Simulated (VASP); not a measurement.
Input of a VASP 6.6.1 run:

Contents of INCAR:

```
SYSTEM = ZrTi2N3
PREC     = Accurate       ! precision mode
ENCUT    = 520            ! plane-wave cutoff, eV
EDIFF    = 1E-6           ! SCF threshold, eV
ISMEAR   = 0              ! smearing method
SIGMA    = 0.1            ! smearing width, eV
LREAL    = .FALSE.        ! projectors in reciprocal space
LASPH    = .TRUE.         ! aspherical terms in the spheres
NELM     = 80             ! most SCF steps
ALGO     = Normal         ! electronic algorithm
ISIF     = 2              ! what is computed and relaxed
LWAVE    = .FALSE.        ! write WAVECAR
LCHARG   = .FALSE.        ! write CHGCAR
NBANDS   = 34             ! bands
```

The input KPOINTS:

```
Automatic mesh
0
G
  12 12 6
  0 0 0
```

POSCAR

```
ZrTi2N3
1.0
    3.0915952224      0.0000000000      0.0000000000
   -1.5457976112      2.6774000008      0.0000000000
    0.0000000000      0.0000000000      7.5634756612
Zr Ti N
1 2 3
Direct
    0.0000000000      0.0000000000      0.0000000000
    0.3333333333      0.6666666667      0.6586124029
    0.6666666667      0.3333333333      0.3413875971
    0.6666666667      0.3333333333      0.8171616375
    0.0000000000      0.0000000000      0.5000000000
    0.3333333333      0.6666666667      0.1828383625
```

Potentials or basis: VASP PAW LDA potentials, release 64 (Zr_sv, Ti_sv, N).

Run with:

```bash
$ cat potpaw_LDA.64/Zr_sv/POTCAR potpaw_LDA.64/Ti_sv/POTCAR potpaw_LDA.64/N/POTCAR > POTCAR
$ mpirun -np 1 vasp_std > vasp.out
```

(1) What does it give for the largest force?

(2) Predict the pressure.

(3) What does it give for the band gap on the k mesh?

Results:

(1) 0.036 eV/Å.

(2) -13.0 GPa.

(3) zero (an odd number of electrons rules out a gap without spin polarisation).

Caveat: the cell stands under tension; an odd number of electrons without spin polarisation forces a metal; a magnetic or distorted state may lie lower.

Timing: the LDA single point behind this (6 atoms in its input) took 93 s of wall time on one MPI rank of Intel Xeon 6975P-C (Granite Rapids). The host was shared, so the time is rough.
